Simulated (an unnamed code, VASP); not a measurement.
**One calculation of GaN, two programs**

File POSCAR:

```
GaN
1.0
    0.0000000000      2.2489526325      2.2489526325
    2.2489526325      0.0000000000      2.2489526325
    2.2489526325      2.2489526325      0.0000000000
Ga N
1 1
Direct
    0.0000000000      0.0000000000      0.0000000000
    0.7500000000      0.7500000000      0.7500000000
```

The input INCAR.step1:

```
PREC = Accurate
ENCUT = 520
EDIFF = 1E-5
ISMEAR = 0
SIGMA = 0.01
LREAL = F
LASPH = T
NELM = 80
ALGO = Normal
ISIF = 2
LWAVE = T
NBANDS = 16
GGA = PE
```

The input INCAR.step2:

```
PREC = Accurate
ENCUT = 520
EDIFF = 1E-6
ISMEAR = 0
SIGMA = 0.01
LREAL = F
LASPH = T
NELM = 80
ALGO = Normal
ISIF = 2
LWAVE = F
LCHARG = T
GGA = PE
LHFCALC = T
AEXX = 0.25
PRECFOCK = Normal
LELF = T
LVHAR = T
NBANDS = 16
ISTART = 1
```

Contents of KPOINTS:

```
regular mesh
0
Gamma
  6 6 6
```

Input for the unnamed code:

```yaml
crystal:
  lattice:
    - [0.0, 2.2489526325, 2.2489526325]
    - [2.2489526325, 0.0, 2.2489526325]
    - [2.2489526325, 2.2489526325, 0.0]
  atoms:
    - { symbol: Ga, position: [0.0, 0.0, 0.0] }
    - { symbol: "N", position: [0.75, 0.75, 0.75] }
kpoints:
  mp_grid: { grid: [6, 6, 6] }
  band_path:
    path:
      - [0.0, 0.0, 0.0]
      - [-0.5, -0.5, 0.0]
      - [-0.375, -0.375, 0.25]
      - [-0.375, 0.0, 0.375]
      - [0.0, 0.0, 0.5]
      - [-0.5, -0.25, 0.25]
    npoints: 1
hamiltonian:
  xc: pbe0
scf:
  occupations: { method: fixed }
  n_extra_bands: 4
output:
  forces: true
  stress: true
  eigenvalues: true
```

Alike in both runs: task single point; functional PBE0; k mesh 6 × 6 × 6; no spin polarisation.

|  | VASP | unnamed code |
| --- | --- | --- |
| version | VASP 6.6.1 | unnamed code |
| potentials or method | VASP PAW PBE potentials, release 64 (Ga_d, N) | plane waves, PAW |
| plane-wave cutoff (eV) | 520 | 420 |
| occupations | gaussian, width 0.01 eV | fixed |
| valence electrons in the cell | 18 | 18 |

```csv
,VASP,unnamed code,unnamed code less VASP
gap on the k mesh at the Fermi level (eV),3.75,3.70,-0.047
pressure (GPa),-0.2,-0.2,+0.01
```

The unnamed code's warnings: stress exchange threshold loose, stress scf threshold loose.

Run times:

|  | unnamed code | VASP |
| --- | --- | --- |
| wall time | 22 s | not given |
| run on | 2 threads | 1 core |
| processor | Arm Neoverse V2 | Intel Xeon Platinum 8375C (Ice Lake) |
| launch command | `dft run input.yaml --threads 2 --pin off --max-ram 2211MiB --backend cpu --events-out ev --progress --plain --runs-dir out` | `mpirun -np 1 vasp_std > vasp.out` |

Each run was timed once on a host shared with other jobs, which can slow it. A time includes anything else that the run computed. The unnamed code was a development build.
